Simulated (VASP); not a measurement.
Al2Au: single point with LDA

Crystal: Al2Au.

```
CELL_PARAMETERS angstrom
0.00000 2.97816 2.97816
2.97816 0.00000 2.97816
2.97816 2.97816 0.00000
ATOMIC_POSITIONS crystal
Al 0.25000 0.25000 0.25000
Al 0.75000 0.75000 0.75000
Au 0.00000 0.00000 0.00000
```

```json
{
 "Program": "VASP 6.6.1",
 "Task": "single point",
 "Functional": "LDA",
 "Potentials or basis": "VASP PAW LDA potentials, release 64 (Al, Au)",
 "Cutoff": "500 eV",
 "k mesh": "12 × 12 × 12",
 "Occupations": "fermi-dirac, width 0.15 eV",
 "Spin": "no spin polarisation",
 "Dipole correction": "no",
 "Further INCAR settings": "ALGO = Normal; EDIFF = 1e-06; NBANDS = 16"
}
```

* Pressure: 0.2 GPa
* Band gap on the k mesh: zero (an odd number of electrons rules out a gap without spin polarisation)

Levels at points of the mesh, in eV from the Fermi level:
```tsv
k point	band 7	band 8	band 9	band 10	band 11	band 12
(0.00, 0.00, 0.00)	2.24	2.93	2.93	2.93	3.98	3.98
(0.50, 0.00, 0.00)	-5.59	0.32	0.32	3.24	3.67	3.87
(0.50, 0.50, 0.00)	-5.15	-2.18	-2.18	1.32	2.07	7.66
```

Run time: 41 s on 1 thread of Intel Xeon 8481C (shared host), peak memory 0.19 GiB.

Caveat: spin-orbit coupling is left out, which moves the levels of the heavy elements.
